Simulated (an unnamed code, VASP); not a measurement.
# Two plane-wave programs on SnCl

```xyz
2
Lattice="1.7509 1.0109 4.7739 -1.7509 1.0109 4.7739 0.0000 -2.0218 4.7739" Properties=species:S:1:pos:R:3 pbc="T T T"
Sn    0.0000    0.0000    7.1609
Cl    0.0000    0.0000    0.0000
```

Alike in both runs: functional PBE; k mesh 18 × 18 × 18; occupations fermi-dirac, width 0.15 eV; no spin polarisation.

The unnamed code relaxed the structure, and its values are those at the end. VASP's run is a single point on that final structure, the one shown.

```csv
,VASP,unnamed code
version,VASP 6.6.1,unnamed code
potentials or method,"VASP PAW PBE potentials, release 64 (Sn_d, Cl)","scalar-relativistic, plane waves, PAW"
plane-wave cutoff (eV),500,420
valence electrons in the cell,21,21
```

```tsv
	VASP	unnamed code	unnamed code less VASP
gap on the k mesh at the Fermi level (eV)	none	none	-
pressure (GPa)	-0.1	0.0	+0.10
```

A gap of «none» marks a metal or a gap that the smearing closes. With one functional, cell and mesh, what is left measures potentials, basis and numerics.

How long it took:

|  | unnamed code | VASP |
| --- | --- | --- |
| wall time | 68 s | not given |
| run on | 1 thread | 1 core |
| processor | Arm Neoverse V2 | Intel Xeon 8259CL |
| launch command | `dft run input.yaml --threads 1 --pin off --max-ram 2560MiB --backend cpu --events-out ev --progress --plain --runs-dir out` | `mpirun -np 1 vasp_std > vasp.out` |

Each run was timed once on a host shared with other jobs, which can slow it. The unnamed code's time covers its whole relaxation, of 4 steps. The unnamed code was a development build.
